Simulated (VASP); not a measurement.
# CoSn (P6/mmm) in VASP: further runs

Runs on CoSn. Level: PBEsol. Tasks: relaxation of shape and atoms at fixed volume, relaxation of cell and atoms.

Everything below comes from runs of VASP 6.6.1. Logs are shortened: lines on timing, memory, paths and dates and some standing lists are left out, and cuts for length are marked.

### 1 The cell of the first run

Symmetry: P6/mmm, No. 191, hexagonal system. The conventional cell has a = 5.167 Å, b = 5.167 Å, c = 4.126 Å, α = 90.00°, β = 90.00°, γ = 120.00°. Within 3.4 Å of Co (site symmetry mmm) lie 6 Sn at 2.55 to 2.58 Å and 4 Co at 2.58 Å. Sn (site symmetry -6m2) has 6 Co at 2.55 Å and 3 Sn at 2.98 Å within 3.4 Å. Sn (site symmetry 6/mmm) has 6 Co at 2.58 Å within 3.4 Å.

### 2 Relaxation of shape and atoms at fixed volume, PBEsol (15.90 Å³/atom)

INCAR

```
  ALGO = Fast
  EDIFF = 1E-7
  EDIFFG = -0.01
  ENCUT = 600
  GGA = PS
  IBRION = 2
  ISIF = 4
  ISMEAR = 0
  LASPH = True
  LCHARG = False
  LREAL = False
  LWAVE = False
  NELM = 100
  NSW = 50
  PREC = Accurate
  SIGMA = 0.1
```

KPOINTS

```
k-points
0
Gamma
  12 12 8
```

POSCAR

```
CoSn
1.0
    5.1669878125      0.0000000000      0.0000000000
   -2.5834939063      4.4747427067      0.0000000000
    0.0000000000      0.0000000000      4.1263632314
Co Sn
3 3
Direct
    0.0000000000      0.5000000000      0.0000000000
    0.5000000000      0.5000000000      0.0000000000
    0.5000000000      0.0000000000      0.0000000000
    0.6666666667      0.3333333333      0.5000000000
    0.3333333333      0.6666666667      0.5000000000
    0.0000000000      0.0000000000      0.0000000000
```

Potentials or basis: VASP PAW PBE potentials, release 64 (Co, Sn_d).

Started as:

```bash
cat potpaw_PBE.64/Co/POTCAR potpaw_PBE.64/Sn_d/POTCAR > POTCAR
mpirun -np 1 vasp_std > vasp.out
```

OUTCAR:

```text
EDIFF = 1E-7
   EDIFFG = -0.01
   ENCUT = 600
   GGA = PS
   IBRION = 2
   ISIF = 4
   ISMEAR = 0
   LASPH = True
   LREAL = False
   NELM = 100
   NSW = 50
   PREC = Accurate

 ion  position               nearest neighbor table
   1  0.000  0.500  0.000-   4 2.55   5 2.55   4 2.55   5 2.55   2 2.58   2 2.58   3 2.58   3 2.58
                             6 2.58   6 2.58
   2  0.500  0.500  0.000-   4 2.55   5 2.55   4 2.55   5 2.55   1 2.58   1 2.58   6 2.58   6 2.58
                             3 2.58   3 2.58
   3  0.500  0.000  0.000-   4 2.55   5 2.55   4 2.55   5 2.55   6 2.58   6 2.58   1 2.58   1 2.58
                             2 2.58   2 2.58
   4  0.667  0.333  0.500-   1 2.55   1 2.55   3 2.55   3 2.55   2 2.55   2 2.55   5 2.98   5 2.98
                             5 2.98   6 3.63   6 3.63   6 3.63   6 3.63   6 3.63   6 3.63
   5  0.333  0.667  0.500-   1 2.55   1 2.55   3 2.55   3 2.55   2 2.55   2 2.55   4 2.98   4 2.98
                             4 2.98   6 3.63   6 3.63   6 3.63   6 3.63   6 3.63   6 3.63
   6  0.000  0.000  0.000-   3 2.58   3 2.58   2 2.58   2 2.58   1 2.58   1 2.58   5 3.63   4 3.63
                             5 3.63   4 3.63   4 3.63   5 3.63   5 3.63   4 3.63   5 3.63   5 3.63

  LATTYP: Found a hexagonal cell.
 ALAT       =     5.1669878125
 C/A-ratio  =     0.7986013091

  Lattice vectors:

 A1 = (   5.1669878125,   0.0000000000,   0.0000000000)
 A2 = (  -2.5834939063,   4.4747427067,   0.0000000000)
 A3 = (   0.0000000000,   0.0000000000,   4.1263632314)

Analysis of symmetry for initial positions (statically):
=====================================================================
 Subroutine PRICEL returns:
 Original cell was already a primitive cell.

 Routine SETGRP: Setting up the symmetry group for a
 hexagonal supercell.

 Subroutine GETGRP returns: Found 24 space group operations
 (whereof 24 operations were pure point group operations)
 out of a pool of 24 trial point group operations.

The static configuration has the point symmetry D_6h.

Analysis of symmetry for dynamics (positions and initial velocities):
=====================================================================
 Subroutine PRICEL returns:
 Original cell was already a primitive cell.

 Routine SETGRP: Setting up the symmetry group for a
 hexagonal supercell.

 Subroutine GETGRP returns: Found 24 space group operations
 (whereof 24 operations were pure point group operations)
 out of a pool of 24 trial point group operations.

The dynamic configuration has the point symmetry D_6h.

 Subroutine INISYM returns: Found 24 space group operations
 (whereof 24 operations are pure point group operations),
 and found     1 'primitive' translations

----------------------------------------------------------------------------------------

                                     Primitive cell

  volume of cell :      95.4054

  direct lattice vectors                    reciprocal lattice vectors
     5.166987813  0.000000000  0.000000000     0.193536357  0.111738268  0.000000000
    -2.583493906  4.474742707  0.000000000     0.000000000  0.223476536  0.000000000
     0.000000000  0.000000000  4.126363231     0.000000000  0.000000000  0.242344152

  length of vectors
     5.166987813  5.166987813  4.126363231     0.223476536  0.223476536  0.242344152

  position of ions in fractional coordinates (direct lattice)
     0.000000000  0.500000000  0.000000000
     0.500000000  0.500000000  0.000000000
     0.500000000  0.000000000  0.000000000
     0.666666667  0.333333333  0.500000000
     0.333333333  0.666666667  0.500000000
     0.000000000  0.000000000  0.000000000

  ion indices of the primitive-cell ions
   primitive index   ion index
                 1           1
                 2           2
                 3           3
                 4           4
                 5           5
                 6           6

----------------------------------------------------------------------------------------

 KPOINTS: k-points

Automatic generation of k-mesh.
 Grid dimensions read from file:
 generate k-points for:   12   12    8

 Generating k-lattice:

  Cartesian coordinates                     Fractional coordinates (reciprocal lattice)
     0.016128030  0.009311522  0.000000000     0.083333333  0.000000000  0.000000000
     0.000000000  0.018623045  0.000000000     0.000000000  0.083333333  0.000000000
     0.000000000  0.000000000  0.030293019     0.000000000  0.000000000  0.125000000

  Length of vectors
     0.018623045  0.018623045  0.030293019

  Shift w.r.t. Gamma in fractional coordinates (k-lattice)
     0.000000000  0.000000000  0.000000000

 Subroutine IBZKPT returns following result:
 ===========================================

 Found     95 irreducible k-points:

 Following reciprocal coordinates:
            Coordinates               Weight
  0.000000  0.000000  0.000000      1.000000
  0.083333  0.000000  0.000000      6.000000
  0.166667  0.000000  0.000000      6.000000
  0.250000  0.000000  0.000000      6.000000
  0.333333  0.000000  0.000000      6.000000
  0.416667  0.000000  0.000000      6.000000
[... 16 lines left out ...]
  0.250000  0.000000  0.125000     12.000000
  0.333333  0.000000  0.125000     12.000000
 [... further k-points ...]
   k-points           NKPTS =     95   k-points in BZ     NKDIM =     95   number of bands    NBANDS=     41
   number of dos      NEDOS =    301   number of ions     NIONS =      6
   total plane-waves  NPLWV =  63504
   dimension x,y,z NGX =    42 NGY =   42 NGZ =   36
   dimension x,y,z NGXF=    84 NGYF=   84 NGZF=   72
   ions per type =               3   3
   NGX,Y,Z   is equivalent  to a cutoff of  13.51, 13.51, 14.50 a.u.
   NGXF,Y,Z  is equivalent  to a cutoff of  27.03, 27.03, 29.01 a.u.
 SYSTEM =  unknown system
   PREC   = accura    normal or accurate (medium, high low for compatibility)
   ISTART =      0    job   : 0-new  1-cont  2-samecut
   ICHARG =      2    charge: 1-file 2-atom 10-const
   ISPIN  =      1    spin polarized calculation?
   LNONCOLLINEAR =      F non collinear calculations
   LSORBIT =      F    spin-orbit coupling
   LASPH  =      T    aspherical Exc in radial PAW
   ENCUT  =  600.0 eV  44.10 Ry    6.64 a.u.  10.32 10.32  8.24*2*pi/ulx,y,z
   NELM   =    100;   NELMIN=  2; NELMDL= -5     # of ELM steps
   EDIFF  = 0.1E-06   stopping-criterion for ELM
   LREAL  =      F    real-space projection
   EDIFFG = -.1E-01   stopping-criterion for IOM
   NSW    =     50    number of steps for IOM
   IBRION =      2    ionic relax: 0-MD 1-quasi-New 2-CG
   NFREE  =      1    steps in history (QN), initial steepest desc. (CG)
   ISIF   =      4    stress and relaxation
   ISYM   =      2    0-nonsym 1-usesym 2-fastsym
   POTIM  = 0.5000    time-step for ionic-motion
   TEBEG  =    0.0;   TEEND  =   0.0 temperature during run
   PSTRESS=    0.0 pullay stress
   NELECT =      69.0000    total number of electrons
   NUPDOWN=      -1.0000    fix difference up-down
   EMIN   =  10.00;   EMAX   =-10.00  energy-range for DOS
   EFERMI =   0.00;   METHOD = LEGACY
   ISMEAR =     0;   SIGMA  =   0.10  broadening in eV -4-tet -1-fermi 0-gaus
   EFERMI_NEDOS =   21; number of points for ismear=-14 and -15
   IALGO  =     68    algorithm
   IMIX   =      4    mixing-type and parameters
     AMIX     =   0.40;   BMIX     =  1.00
     AMIX_MAG =   1.60;   BMIX_MAG =  1.00
  volume/ion in A,a.u.               =      15.90       107.30
  Fermi-wavevector in a.u.,A,eV,Ry     =   1.469491  2.776935 29.380465  2.159403
  Thomas-Fermi vector in A             =   2.584862
   LORBIT       =      0    0 simple, 1 ext, 2 COOP (PROOUT), +10 PAW based schemes
   GGA     = PS    functional components
   LHFCALC =     F    Hartree Fock is set to
   AEXX    =    0.0000 exact exchange contribution
   IVDW    =     0    specifies the selected vdW correction
   LEPSILON=     F    determine dielectric tensor
   LRPA    =     F    only Hartree local field effects (RPA)
 conjugate gradient relaxation of ions
 non-spin polarized calculation
 RMM-DIIS sequential band-by-band and
 Gauss-broadening in eV      SIGMA  =   0.10
  energy-cutoff  :      600.00
  volume of cell :       95.41
 maximum number of plane-waves:      3215
 NGX is ok and might be reduce to    42
   NGX = 21   NGY = 21   NGZ = 17

 number of electron      68.9999999 magnetization

 Free energy of the ion-electron system (eV)
  ---------------------------------------------------
  ext. energy  EPLUGINS =         0.00000000
  ---------------------------------------------------
  free energy    TOTEN  =       -36.93916645 eV

  energy without entropy =      -36.92739947  energy(sigma->0) =      -36.93328296

 E-fermi :  10.6180     XC(G=0): -12.2588

 val. band max:       10.6139407725   @ k =   0.0833   0.0833   0.5000
 cond. band min:      10.6518460022   @ k =   0.2500   0.0000   0.0000
 fundamental gap:      0.0379052298
 Fermi energy:        10.6179837850

 k-point     1 :       0.0000    0.0000    0.0000
  band No.  band energies     occupation
      1     -10.7735      2.00000
      2     -10.6741      2.00000
      3     -10.6741      2.00000
      4     -10.6554      2.00000
      5     -10.6554      2.00000
      6     -10.5924      2.00000
[... 33 lines left out ...]
     40      14.4851      0.00000
     41      16.1745      0.00000

 k-point     2 :       0.0833    0.0000    0.0000
  band No.  band energies     occupation
      1     -10.7725      2.00000
      2     -10.6816      2.00000
      3     -10.6785      2.00000
      4     -10.6573      2.00000
      5     -10.6563      2.00000
      6     -10.5975      2.00000
[... 33 lines left out ...]
     40      14.4617      0.00000
     41      16.1205      0.00000

 k-point     3 :       0.1667    0.0000    0.0000
  band No.  band energies     occupation
      1     -10.7700      2.00000
      2     -10.6991      2.00000
      3     -10.6909      2.00000
      4     -10.6618      2.00000
      5     -10.6573      2.00000
      6     -10.6046      2.00000
[... 875 lines left out ...]
      2     -10.7210      2.00000
      3     -10.7095      2.00000
      4     -10.6637      2.00000
      5     -10.6537      2.00000
      6     -10.6042      2.00000
[... 33 lines left out ...]
     40      14.1762      0.00000
     41      15.1708      0.00000

 k-point    24 :       0.3333    0.0000    0.1250
  band No.  band energies     occupation
      1     -10.7610      2.00000
      2     -10.7373      2.00000
      3     -10.7231      2.00000
      4     -10.6681      2.00000
      5     -10.6509      2.00000
      6     -10.6053      2.00000
[... 33 lines left out ...]
     40      14.4165      0.00000
     41      15.2264      0.00000

 [... further k-points ...]
[... 5 lines left out ...]
  --------------------------------------------------------------------------------------
  -------------------------------------------------------------------------------------
  Total        2.8242138      2.8242138      2.7641423     -0.0000000      0.0000000      0.0000000
  in kB       47.4280412     47.4280412     46.4192388     -0.0000000      0.0000000      0.0000000
  external PRESSURE =      47.0917737 kB  Pullay stress =       0.0000000 kB

 VOLUME and BASIS-vectors are now :
 -----------------------------------------------------------------------------
  energy-cutoff  :      600.00
  volume of cell :       95.41
      direct lattice vectors                 reciprocal lattice vectors
     5.166987813  0.000000000  0.000000000     0.193536357  0.111738268  0.000000000
    -2.583493906  4.474742707  0.000000000     0.000000000  0.223476536  0.000000000
     0.000000000  0.000000000  4.126363231     0.000000000  0.000000000  0.242344152

 POSITION                                       TOTAL-FORCE (eV/Angst)
 -----------------------------------------------------------------------------------
     -1.29175      2.23737      0.00000         0.000000      0.000000      0.000000
      1.29175      2.23737      0.00000         0.000000      0.000000      0.000000
      2.58349      0.00000      0.00000         0.000000      0.000000      0.000000
      2.58349      1.49158      2.06318         0.000000     -0.000000     -0.000000
     -0.00000      2.98316      2.06318        -0.000000      0.000000      0.000000
      0.00000      0.00000      0.00000         0.000000      0.000000      0.000000
 -----------------------------------------------------------------------------------
    total drift:                                0.000000      0.000000     -0.000000

  FREE ENERGIE OF THE ION-ELECTRON SYSTEM (eV)
  ---------------------------------------------------
  free  energy   TOTEN  =       -36.9391664523 eV

  energy  without entropy=      -36.9273994740  energy(sigma->0) =      -36.93328296

 reached required accuracy - stopping structural energy minimisation
```

It took 17 min on 1 thread of Intel Xeon 8259CL, shared host; peak memory 0.51 GiB.

What came out:

- Free energy: -36.9392 eV
- Pressure after relaxing: 4.7 GPa
- Band gap on the k mesh: zero (an odd number of electrons rules out a gap without spin polarisation)

Stress tensor (GPa, compression positive):
```
4.74 0.00 0.00
0.00 4.74 0.00
0.00 0.00 4.64
```

Final structure:
```
Co Sn
1.0
     5.16699    0.00000    0.00000
    -2.58349    4.47474    0.00000
     0.00000    0.00000    4.12636
Co Sn
3 3
Direct
  0.00000 0.50000 0.00000
  0.50000 0.50000 0.00000
  0.50000 0.00000 0.00000
  0.66667 0.33333 0.50000
  0.33333 0.66667 0.50000
  0.00000 0.00000 0.00000
```

Caveat: the PAW data sets were made with another functional, which shifts forces and pressure a little; spin-orbit coupling is left out, which moves the levels of the heavy elements; the run has no spin polarisation.

### 3 Relaxation of cell and atoms, PBEsol

This run uses another cell than the first one, of 16.63 Å³/atom.

INCAR

```
SYSTEM = CoSn
PREC = Accurate
ENCUT = 600
EDIFF = 1E-7
ISMEAR = 0
SIGMA = 0.1
LREAL = .FALSE.
LASPH = .TRUE.
NELM = 80
ALGO = Fast
ISIF = 3
LWAVE = .FALSE.
LCHARG = .FALSE.
GGA = PS
IBRION = 2
NSW = 100
EDIFFG = -0.005
```

KPOINTS

```
Automatic mesh
0
G
  12 12 8
  0 0 0
```

POSCAR

```
CoSn
1.0
    5.2460399276      0.0000000000      0.0000000000
   -2.6230199638      4.5432038466      0.0000000000
    0.0000000000      0.0000000000      4.1875903000
Co Sn
3 3
Direct
    0.0000000000      0.5000000000      0.0000000000
    0.5000000000      0.5000000000      0.0000000000
    0.5000000000      0.0000000000      0.0000000000
    0.6666666700      0.3333333300      0.5000000000
    0.3333333300      0.6666666700      0.5000000000
    0.0000000000      0.0000000000      0.0000000000
```

Potentials or basis: VASP PAW PBE potentials, release 64 (Co, Sn_d).

Started as:

```bash
cat potpaw_PBE.64/Co/POTCAR potpaw_PBE.64/Sn_d/POTCAR > POTCAR
mpirun -np 1 vasp_std > vasp.out
```

It took 21 min on 1 thread of AMD EPYC 7R13 (Zen 3), shared host; peak memory 0.5 GiB.

Results (log left out):

- Free energy: -36.9821 eV
- Relaxed volume: 16.39 Å³/atom
- Relaxed cell: a = 5.220 Å, b = 5.220 Å, c = 4.167 Å, α = 90.00°, β = 90.00°, γ = 120.00°
- Space group after relaxing (to 0.1 Å): P6/mmm (No. 191)
- Energy gained by relaxing: 1.7 meV/atom
- Ionic steps: 3
- Pressure after relaxing: 0.0 GPa
- Band gap on the k mesh: zero (an odd number of electrons rules out a gap without spin polarisation)

Step by step:
| step | energy change (eV) | largest force (eV/Å) | pressure (GPa) | volume (Å³) |
| --- | --- | --- | --- | --- |
| 1 | 0.0000 | 0.0000 | -2.09 | 99.81 |
| 2 | 0.0025 | 0.0000 | 2.52 | 96.70 |
| 3 | -0.0100 | 0.0000 | -0.01 | 98.32 |

Final structure:
```xyz
6
Lattice="5.2198 0.0000 0.0000 -2.6099 4.5205 0.0000 0.0000 0.0000 4.1666" Properties=species:S:1:pos:R:3 pbc="T T T"
Co   -1.3050    2.2602    4.1666
Co    1.3050    2.2602    4.1666
Co    0.0000    4.5205    4.1666
Sn    2.6099    1.5068    2.0833
Sn    0.0000    3.0137    2.0833
Sn   -2.6099    4.5205    4.1666
```

Levels at points of the mesh, in eV from the Fermi level:
```tsv
k point	band 30	band 31	band 32	band 33	band 34	band 35	band 36	band 37	band 38	band 39
(0.00, 0.00, 0.00)	-0.45	-0.43	-0.43	-0.41	-0.41	0.54	0.69	1.44	1.44	3.01
(0.50, 0.00, 0.00)	-0.96	-0.64	-0.43	-0.42	0.76	1.06	1.78	1.87	2.68	3.45
(0.00, 0.00, 0.50)	-0.96	-0.96	-0.50	-0.50	-0.50	-0.39	-0.39	-0.18	0.54	1.42
(0.50, 0.00, 0.50)	-1.26	-0.98	-0.70	-0.50	-0.43	-0.40	-0.11	0.45	1.32	4.14
```

Caveat: the PAW data sets were made with another functional, which shifts forces and pressure a little; spin-orbit coupling is left out, which moves the levels of the heavy elements; the run has no spin polarisation. Spin polarisation is off, so any magnetic state and its effect on volume and gap are missing.

The gap in the log of VASP goes by the Fermi energy; the results here count the filled bands.